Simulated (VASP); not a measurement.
# WSe2 in VASP: a series of runs

Runs on WSe2. Level: PBE+D3(BJ). Tasks: single point.

Program: VASP 6.6.1. These are calculated values, not measurements. Logs are shortened: lines on timing, memory, paths and dates and some standing lists are left out, and cuts for length are marked.

### 1 The cell of the first run

The cell holds a slab with vacuum, 6 atoms: a = 3.285 Å, b = 3.285 Å, c = 24.239 Å, α = 90.00°, β = 90.00°, γ = 120.00°.

### 2 Single point, PBE+D3(BJ) (layers slid over each other)

The input, INCAR:

```
PREC     = Accurate       # precision mode
ENCUT    = 520            # plane-wave cutoff, eV
EDIFF    = 1E-6           # SCF threshold, eV
ISMEAR   = 0              # smearing method
SIGMA    = 0.05           # smearing width, eV
LREAL    = False          # projectors in reciprocal space
LASPH    = True           # aspherical terms in the spheres
NELM     = 80             # most SCF steps
ALGO     = Normal         # electronic algorithm
ISIF     = 2              # what is computed and relaxed
LWAVE    = False          # write WAVECAR
LCHARG   = True           # write CHGCAR
LDIPOL   = True         
IDIPOL   = 3            
DIPOL    = 0.5 0.5 0.393
GGA      = PE             # functional
IVDW     = 12             # dispersion correction
LELF     = True           # ELF
LVHAR    = True         
LVACPOTAV= True         
NBANDS   = 35             # bands
```

The input, KPOINTS:

```
Automatic mesh
0
Gamma
  9 9 1
```

The input, POSCAR:

```
WSe2
1.0
    3.2854929709      0.0000000000      0.0000000000
   -1.6427464855      2.8453203767      0.0000000000
    0.0000000000      0.0000000000     24.2386466774
Se W
4 2
Direct
    0.3333333333      0.6666666667      0.1856539294
    0.3333333333      0.6666666667      0.3246601777
    0.5555555556      0.4444444444      0.4620440855
    0.5555555556      0.4444444444      0.6010503338
    0.6666666667      0.3333333333      0.2551570536
    0.2222222222      0.7777777778      0.5315472097
```

Potentials or basis: VASP PAW PBE potentials, release 64 (Se, W_sv).

Command:

```bash
cat potpaw_PBE.64/Se/POTCAR potpaw_PBE.64/W_sv/POTCAR > POTCAR
mpirun -np 1 vasp_std > vasp.out
```

OUTCAR:

```text
PREC = Accurate
   ENCUT = 520
   EDIFF = 1E-6
   ISMEAR = 0
   LREAL = False
   LASPH = True
   NELM = 80
   ISIF = 2
   GGA = PE
   IVDW = 12
 IVDW          = 12

 ion  position               nearest neighbor table
   1  0.333  0.667  0.186-   5 2.54   5 2.54   5 2.54
   2  0.333  0.667  0.325-   5 2.54   5 2.54   5 2.54
   3  0.556  0.444  0.462-   6 2.54   6 2.54   6 2.54
   4  0.556  0.444  0.601-   6 2.54   6 2.54   6 2.54
   5  0.667  0.333  0.255-   2 2.54   2 2.54   2 2.54   1 2.54   1 2.54   1 2.54
   6  0.222  0.778  0.532-   4 2.54   4 2.54   4 2.54   3 2.54   3 2.54   3 2.54

  LATTYP: Found a hexagonal cell.
 ALAT       =     3.2854929709
 C/A-ratio  =     7.3774763459

  Lattice vectors:

 A1 = (   3.2854929709,   0.0000000000,   0.0000000000)
 A2 = (  -1.6427464855,   2.8453203767,   0.0000000000)
 A3 = (   0.0000000000,   0.0000000000,  24.2386466774)

Analysis of symmetry for initial positions (statically):
=====================================================================
 Subroutine PRICEL returns:
 Original cell was already a primitive cell.

 Routine SETGRP: Setting up the symmetry group for a
 hexagonal supercell.

 Subroutine GETGRP returns: Found  4 space group operations
 (whereof  2 operations were pure point group operations)
 out of a pool of 24 trial point group operations.

The static configuration has the point symmetry C_1h.
 The point group associated with its full space group is C_2h.

Analysis of symmetry for dynamics (positions and initial velocities):
=====================================================================
 Subroutine PRICEL returns:
 Original cell was already a primitive cell.

 Routine SETGRP: Setting up the symmetry group for a
 hexagonal supercell.

 Subroutine GETGRP returns: Found  4 space group operations
 (whereof  2 operations were pure point group operations)
 out of a pool of 24 trial point group operations.

The dynamic configuration has the point symmetry C_1h.
 The point group associated with its full space group is C_2h.

 Subroutine INISYM returns: Found  4 space group operations
 (whereof  2 operations are pure point group operations),
 and found     1 'primitive' translations

----------------------------------------------------------------------------------------

                                     Primitive cell

  volume of cell :     226.5897

  direct lattice vectors                    reciprocal lattice vectors
[... 103 lines left out ...]
   TEBEG  =    0.0;   TEEND  =   0.0 temperature during run
   PSTRESS=    0.0 pullay stress
   NELECT =      52.0000    total number of electrons
   NUPDOWN=      -1.0000    fix difference up-down
   EMIN   =  10.00;   EMAX   =-10.00  energy-range for DOS
   EFERMI =   0.00;   METHOD = LEGACY
   ISMEAR =     0;   SIGMA  =   0.05  broadening in eV -4-tet -1-fermi 0-gaus
   EFERMI_NEDOS =   21; number of points for ismear=-14 and -15
   IALGO  =     38    algorithm
   IMIX   =      4    mixing-type and parameters
     AMIX     =   0.40;   BMIX     =  1.00
     AMIX_MAG =   1.60;   BMIX_MAG =  1.00
  volume/ion in A,a.u.               =      37.76       254.85
  Fermi-wavevector in a.u.,A,eV,Ry     =   1.002296  1.894064 13.668371  1.004597
  Thomas-Fermi vector in A             =   2.134774
   LORBIT       =      0    0 simple, 1 ext, 2 COOP (PROOUT), +10 PAW based schemes
   GGA     = PE    functional components
   LHFCALC =     F    Hartree Fock is set to
   AEXX    =    0.0000 exact exchange contribution
   IVDW    =    12    specifies the selected vdW correction
   LEPSILON=     F    determine dielectric tensor
   LRPA    =     F    only Hartree local field effects (RPA)
 non-spin polarized calculation
 Gauss-broadening in eV      SIGMA  =   0.05
  energy-cutoff  :      520.00
  volume of cell :      226.59
 maximum number of plane-waves:      6144
   NGX = 13   NGY = 13   NGZ = 91

 dipolmoment           0.000000      0.000000     -0.000003 electrons x Angstroem

 number of electron      51.9999996 magnetization

 dipolmoment           0.000000      0.000000      0.000001 electrons x Angstroem

 Free energy of the ion-electron system (eV)
  ---------------------------------------------------
  ext. energy  EPLUGINS =         0.00000000
  ---------------------------------------------------
  free energy    TOTEN  =       -43.18070203 eV

  energy without entropy =      -43.18070203  energy(sigma->0) =      -43.18070203

 E-fermi :   1.1331     XC(G=0):  -6.2384

 val. band max:        0.8911970809   @ k =   0.3333   0.3333   0.0000
 cond. band min:       2.3933855113   @ k =   0.2222   0.1111   0.0000
 fundamental gap:      1.5021884305
 Fermi energy:         1.1330892503

 k-point     1 :       0.0000    0.0000    0.0000
  band No.  band energies     occupation
      1     -73.1798      2.00000
      2     -73.1798      2.00000
      3     -37.4261      2.00000
      4     -37.4261      2.00000
      5     -37.2915      2.00000
      6     -37.2915      2.00000
[... 901 lines left out ...]
     34       5.5717      0.00000
     35       6.2915      0.00000

 [... further k-points ...]

------------------------ aborting loop because EDIFF is reached ----------------------------------------

 Edisp (eV)   -2.35603

 E8    (eV) :    -1.0829

  FORCE on cell =-STRESS in cart. coord.  units (eV):
  Direction    XX          YY          ZZ          XY          YZ          ZX
  --------------------------------------------------------------------------------------
  -------------------------------------------------------------------------------------
  Total      -0.00115    -0.01508    -0.04352    -0.01207    -0.15550     0.26933
  in kB      -0.00810    -0.10666    -0.30773    -0.08535    -1.09949     1.90438
  external pressure =       -0.14 kB  Pullay stress =        0.00 kB

 VOLUME and BASIS-vectors are now :
 -----------------------------------------------------------------------------
  energy-cutoff  :      520.00
  volume of cell :      226.59
      direct lattice vectors                 reciprocal lattice vectors
     3.285492971  0.000000000  0.000000000     0.304368327  0.175727136  0.000000000
    -1.642746486  2.845320377  0.000000000     0.000000000  0.351454271  0.000000000
     0.000000000  0.000000000 24.238646677     0.000000000  0.000000000  0.041256429

 POSITION                                       TOTAL-FORCE (eV/Angst)
 -----------------------------------------------------------------------------------
     -0.00000      1.89688      4.50000         0.002912     -0.001681     -0.036755
     -0.00000      1.89688      7.86932        -0.041932      0.024210      0.061472
      1.09516      1.26459     11.19932         0.041932     -0.024210     -0.061472
      1.09516      1.26459     14.56865        -0.002912      0.001681      0.036755
      1.64275      0.94844      6.18466        -0.023779      0.013729      0.023672
     -0.54758      2.21303     12.88399         0.023779     -0.013729     -0.023672
 -----------------------------------------------------------------------------------
    total drift:                                0.000000     -0.000000      0.000145

  FREE ENERGIE OF THE ION-ELECTRON SYSTEM (eV)
  ---------------------------------------------------
  free  energy   TOTEN  =       -45.5367339912 eV

  energy  without entropy=      -45.5367339912  energy(sigma->0) =      -45.53673399

 vacuum level on the upper side and lower side of the slab         5.922         5.922
```

OSZICAR:

```text
N       E                     dE             d eps       ncg     rms          rms(c)
DAV:   1     0.467711816965E+03    0.46771E+03   -0.27178E+04  2062   0.130E+03
DAV:   2    -0.124813844158E+02   -0.48019E+03   -0.46523E+03  2188   0.326E+02
DAV:   3    -0.442122418833E+02   -0.31731E+02   -0.31348E+02  2222   0.809E+01
[... 14 lines left out ...]
DAV:  18    -0.431806615463E+02   -0.41836E-04   -0.16298E-06  1490   0.399E-03    0.327E-03
DAV:  19    -0.431806908007E+02   -0.29254E-04   -0.18184E-06  1623   0.393E-03    0.118E-03
DAV:  20    -0.431806991451E+02   -0.83444E-05   -0.55913E-07  1518   0.188E-03    0.443E-04
DAV:  21    -0.431807016158E+02   -0.24707E-05   -0.15245E-07  1346   0.932E-04    0.126E-04
DAV:  22    -0.431807020304E+02   -0.41461E-06   -0.30297E-08  1148   0.439E-04
   1 F= -.45536734E+02 E0= -.45536734E+02  d E =-.476937E-13
```

stdout:

```text
POSCAR found type information on POSCAR SeW
 POSCAR found :  2 types and       6 ions
 scaLAPACK will be used
 LDA part: xc-table for (Slater+PW92), standard interpolation
 POSCAR, INCAR and KPOINTS ok, starting setup
 FFT: planning ... GRIDC
 FFT: planning ... GRID_SOFT
 FFT: planning ... GRID
 WAVECAR not read
 entering main loop
 -----------------------------------------------------------------------------
|                                                                             |
|           W    W    AA    RRRRR   N    N  II  N    N   GGGG   !!!           |
|           W    W   A  A   R    R  NN   N  II  NN   N  G    G  !!!           |
|           W    W  A    A  R    R  N N  N  II  N N  N  G       !!!           |
|           W WW W  AAAAAA  RRRRR   N  N N  II  N  N N  G  GGG   !            |
|           WW  WW  A    A  R   R   N   NN  II  N   NN  G    G                |
|           W    W  A    A  R    R  N    N  II  N    N   GGGG   !!!           |
|                                                                             |
|     Did not find any points to average over, which means that no vacuum     |
|     field-free region was found. Please increase the size of  your cell     |
|     in the dimension of the dipole correction to obtain accurate            |
|     workfunction values.                                                    |
|                                                                             |
 -----------------------------------------------------------------------------
```

It took 2 min on 1 thread of Intel Xeon 6975P-C (Granite Rapids), shared host; peak memory 0.41 GiB.

Results:

* Free energy: -45.5367 eV
* Largest force: 0.078 eV/Å
* Band gap on the k mesh: 1.50 eV (least direct gap 1.64 eV)
* Dispersion energy per atom: -0.393 eV

Forces in eV/Å, atoms in the order of the input:
```
Se   0.003 -0.002 -0.037
Se  -0.042  0.024  0.061
Se   0.042 -0.024 -0.061
Se  -0.003  0.002  0.037
W   -0.024  0.014  0.024
W    0.024 -0.014 -0.024
```

Levels at points of the mesh, in eV from the valence-band top:
```tsv
k point	band 24	band 25	band 26	band 27	band 28	band 29
(0.00, 0.00, 0.00)	-1.20	-0.62	-0.04	2.92	2.93	2.97
```

Caveat: the cell differs from its parent crystal (layers slid over each other); spin-orbit coupling is left out, which moves the levels of the heavy elements.

### 3 Single point, PBE+D3(BJ) (layers slid over each other)

The input, INCAR:

```
ALGO     = Normal         # electronic algorithm
DIPOL    = 0.5 0.5 0.407
EDIFF    = 1E-6           # SCF threshold, eV
ENCUT    = 520            # plane-wave cutoff, eV
GGA      = PE             # functional
IDIPOL   = 3            
ISIF     = 2              # what is computed and relaxed
ISMEAR   = 0              # smearing method
IVDW     = 12             # dispersion correction
LASPH    = T              # aspherical terms in the spheres
LCHARG   = F              # write CHGCAR
LDIPOL   = T            
LREAL    = F              # projectors in reciprocal space
LWAVE    = F              # write WAVECAR
NBANDS   = 35             # bands
NELM     = 100            # most SCF steps
PREC     = Accurate       # precision mode
SIGMA    = 0.05           # smearing width, eV
```

The input, KPOINTS:

```
k-points
0
Gamma
  9 9 1
```

The input, POSCAR:

```
WSe2
1.0
    3.2854929709      0.0000000000      0.0000000000
   -1.6427464855      2.8453203767      0.0000000000
    0.0000000000      0.0000000000     24.2386466774
Se W
4 2
Direct
    0.3333333333      0.6666666667      0.1856539294
    0.3333333333      0.6666666667      0.3246601777
    0.5555555556      0.4444444444      0.4900984571
    0.5555555556      0.4444444444      0.6291047054
    0.6666666667      0.3333333333      0.2551570536
    0.2222222222      0.7777777778      0.5596015813
```

Potentials or basis: VASP PAW PBE potentials, release 64 (Se, W_sv).

Command:

```bash
cat potpaw_PBE.64/Se/POTCAR potpaw_PBE.64/W_sv/POTCAR > POTCAR
mpirun -np 1 vasp_std > vasp.out
```

OUTCAR:

```text
EDIFF = 1E-6
   ENCUT = 520
   GGA = PE
   ISIF = 2
   ISMEAR = 0
   IVDW = 12
   LASPH = T
   LREAL = F
   NELM = 100
   PREC = Accurate
 IVDW          = 12

 ion  position               nearest neighbor table
   1  0.333  0.667  0.186-   5 2.54   5 2.54   5 2.54
   2  0.333  0.667  0.325-   5 2.54   5 2.54   5 2.54
   3  0.556  0.444  0.490-   6 2.54   6 2.54   6 2.54
   4  0.556  0.444  0.629-   6 2.54   6 2.54   6 2.54
   5  0.667  0.333  0.255-   2 2.54   2 2.54   2 2.54   1 2.54   1 2.54   1 2.54
   6  0.222  0.778  0.560-   4 2.54   4 2.54   4 2.54   3 2.54   3 2.54   3 2.54

[... 1130 lines left out ...]
  Total       0.01930     0.01849    -0.39055    -0.00070    -0.02384     0.04129
  in kB       0.13648     0.13075    -2.76152    -0.00496    -0.16855     0.29193
  external pressure =       -0.83 kB  Pullay stress =        0.00 kB

 VOLUME and BASIS-vectors are now :
 -----------------------------------------------------------------------------
  energy-cutoff  :      520.00
  volume of cell :      226.59
      direct lattice vectors                 reciprocal lattice vectors
     3.285492971  0.000000000  0.000000000     0.304368327  0.175727136  0.000000000
    -1.642746486  2.845320377  0.000000000     0.000000000  0.351454271  0.000000000
     0.000000000  0.000000000 24.238646677     0.000000000  0.000000000  0.041256429

 POSITION                                       TOTAL-FORCE (eV/Angst)
 -----------------------------------------------------------------------------------
     -0.00000      1.89688      4.50000         0.000309     -0.000178     -0.040610
     -0.00000      1.89688      7.86932        -0.004868      0.002810      0.134939
      1.09516      1.26459     11.87932         0.004868     -0.002810     -0.134939
      1.09516      1.26459     15.24865        -0.000309      0.000178      0.040610
      1.64275      0.94844      6.18466        -0.003526      0.002036      0.031315
     -0.54758      2.21303     13.56399         0.003526     -0.002036     -0.031315
 -----------------------------------------------------------------------------------
    total drift:                               -0.000000     -0.000000      0.000080

  FREE ENERGIE OF THE ION-ELECTRON SYSTEM (eV)
  ---------------------------------------------------
  free  energy   TOTEN  =       -45.4627668131 eV

  energy  without entropy=      -45.4627668131  energy(sigma->0) =      -45.46276681

 vacuum level on the upper side and lower side of the slab         5.802         5.802
```

OSZICAR:

```text
N       E                     dE             d eps       ncg     rms          rms(c)
DAV:   1     0.465072278207E+03    0.46507E+03   -0.27145E+04  2070   0.130E+03
DAV:   2    -0.137122599249E+02   -0.47878E+03   -0.46456E+03  2222   0.325E+02
DAV:   3    -0.442806222653E+02   -0.30568E+02   -0.30224E+02  2222   0.798E+01
[... 13 lines left out ...]
DAV:  17    -0.432233615702E+02   -0.46889E-04   -0.23529E-06  1634   0.658E-03    0.630E-03
DAV:  18    -0.432234119781E+02   -0.50408E-04   -0.23992E-06  1657   0.596E-03    0.211E-03
DAV:  19    -0.432234259324E+02   -0.13954E-04   -0.90328E-07  1585   0.283E-03    0.760E-04
DAV:  20    -0.432234298618E+02   -0.39295E-05   -0.17431E-07  1313   0.161E-03    0.305E-04
DAV:  21    -0.432234303441E+02   -0.48224E-06   -0.44186E-08  1117   0.783E-04
   1 F= -.45462767E+02 E0= -.45462767E+02  d E =-.266638E-22
```

stdout:

```text
POSCAR found type information on POSCAR SeW
 POSCAR found :  2 types and       6 ions
 scaLAPACK will be used
 LDA part: xc-table for (Slater+PW92), standard interpolation
 POSCAR, INCAR and KPOINTS ok, starting setup
 FFT: planning ... GRIDC
 FFT: planning ... GRID_SOFT
 FFT: planning ... GRID
 WAVECAR not read
 entering main loop
```

It took 1.8 min on 1 thread of Intel Xeon 6975P-C (Granite Rapids), shared host; peak memory 0.41 GiB.

Results:

- Free energy: -45.4628 eV
- Largest force: 0.135 eV/Å
- Band gap on the k mesh: 1.59 eV (least direct gap 1.66 eV)
- Dispersion energy per atom: -0.373 eV

Forces in eV/Å, atoms in the order of the input:
```
Se   0.000  0.000 -0.041
Se  -0.005  0.003  0.135
Se   0.005 -0.003 -0.135
Se   0.000  0.000  0.041
W   -0.004  0.002  0.031
W    0.004 -0.002 -0.031
```

Caveat: the cell differs from its parent crystal (layers slid over each other); spin-orbit coupling is left out, which moves the levels of the heavy elements.

### 4 Single point, PBE+D3(BJ) (layers slid over each other)

The input, INCAR:

```
PREC     = Accurate       # precision mode
ENCUT    = 520            # plane-wave cutoff, eV
EDIFF    = 1E-6           # SCF threshold, eV
ISMEAR   = 0              # smearing method
SIGMA    = 0.05           # smearing width, eV
LREAL    = False          # projectors in reciprocal space
LASPH    = True           # aspherical terms in the spheres
NELM     = 60             # most SCF steps
ALGO     = Normal         # electronic algorithm
ISIF     = 2              # what is computed and relaxed
LWAVE    = False          # write WAVECAR
LCHARG   = True           # write CHGCAR
LDIPOL   = True         
IDIPOL   = 3            
DIPOL    = 0.5 0.5 0.383
GGA      = PE             # functional
IVDW     = 12             # dispersion correction
LELF     = True           # ELF
LVHAR    = True         
LVACPOTAV= True         
NBANDS   = 35             # bands
```

The input, KPOINTS:

```
regular mesh
0
Gamma
  9 9 1
```

The input, POSCAR:

```
WSe2
1.0
    3.2854929709      0.0000000000      0.0000000000
   -1.6427464855      2.8453203767      0.0000000000
    0.0000000000      0.0000000000     24.2386466774
Se W
4 2
Direct
    0.3333333333      0.6666666667      0.1856539294
    0.3333333333      0.6666666667      0.3246601777
    0.7777777778      0.2222222222      0.4405907426
    0.7777777778      0.2222222222      0.5795969909
    0.6666666667      0.3333333333      0.2551570536
    0.4444444444      0.5555555556      0.5100938667
```

Command:

```bash
cat potpaw_PBE.64/Se/POTCAR potpaw_PBE.64/W_sv/POTCAR > POTCAR
mpirun -np 1 vasp_std > vasp.out
```

Run time: 2.1 min. Hardware: 1 thread of Intel Xeon 6975P-C (Granite Rapids), shared host; peak memory 0.4 GiB.

It converged, with:

| Item | Value |
| --- | --- |
| Free energy | -45.5150 eV |
| Largest force | 0.240 eV/Å |
| Band gap on the k mesh | 1.10 eV (least direct gap 1.60 eV) |
| Dispersion energy per atom | -0.412 eV |

Forces on the atoms (eV/Å):
```
Se  -0.013  0.008 -0.035
Se   0.041 -0.024 -0.235
Se  -0.041  0.024  0.235
Se   0.013 -0.008  0.035
W    0.049 -0.029 -0.026
W   -0.049  0.029  0.026
```

Levels at points of the mesh, in eV from the valence-band top:
```
           k point  band 23  band 24  band 25  band 26  band 27  band 28  band 29  band 30
(0.00, 0.00, 0.00)    -1.53    -1.49    -0.95     0.00     2.38     2.55     2.66     2.67
```

Caveat: the cell differs from its parent crystal (layers slid over each other); spin-orbit coupling is left out, which moves the levels of the heavy elements.

### 5 The runs side by side

```tsv
cell	gap on the mesh (eV)	largest force (eV/Å)
as given, atomic positions A	1.50	0.08
as given, atomic positions B	1.59	0.14
as given, atomic positions C	1.10	0.24
```

Alike in all rows: task single point; level PBE+D3(BJ); potentials or basis VASP PAW PBE potentials, release 64 (Se, W_sv); no spin polarisation; k mesh 9 × 9 × 1; cutoff (eV) 520; smearing gaussian 0.05 eV.

Caveats: spin-orbit coupling is left out, which moves the levels of the heavy elements.

Absolute energies hang on the potentials; compare differences alone.
